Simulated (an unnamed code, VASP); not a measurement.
**One calculation of Sr3SiTe, two programs**

```
Sr Si Te
1.0
     5.95547    0.00000    0.00000
     0.00000    5.95547    0.00000
     0.00000    0.00000    6.18061
Sr Si Te
3 1 1
Direct
  0.50000 0.00000 0.93705
  0.00000 0.50000 0.93705
  0.00000 0.00000 0.48804
  0.00000 0.00000 0.00643
  0.50000 0.50000 0.63142
```

Alike in both runs: task single point; functional PBE; k mesh 6 × 6 × 6; occupations gaussian, width 0.1 eV; no spin polarisation.

```csv
,VASP,unnamed code
version,VASP 6.6.1,unnamed code
potentials or method,"VASP PAW PBE potentials, release 64 (Sr_sv, Si, Te)","scalar-relativistic, plane waves, PAW"
plane-wave cutoff (eV),500,420
valence electrons in the cell,40,50
```

```tsv
	VASP	unnamed code	unnamed code less VASP
gap on the k mesh at the Fermi level (eV)	none	none	-
pressure (GPa)	0.0	0.0	-0.05
```

A gap of «none» marks a metal or a gap that the smearing closes. VASP's potentials hold 40 valence electrons a cell and the unnamed code's 50, so a difference there can come from the potentials and not from the codes.

Spin-orbit coupling is off throughout.

Time and hardware:

- unnamed code: 275 s of wall time on 1 thread of an Intel Xeon at 2.5 GHz (Skylake/Cascade Lake), started by `dft run input.yaml --threads 1 --pin off --max-ram 2560MiB --backend cpu --events-out ev --progress --plain --runs-dir out`.

Each run was timed once on a host shared with other jobs, which can slow it. A time includes anything else that the run computed. The unnamed code was a development build.
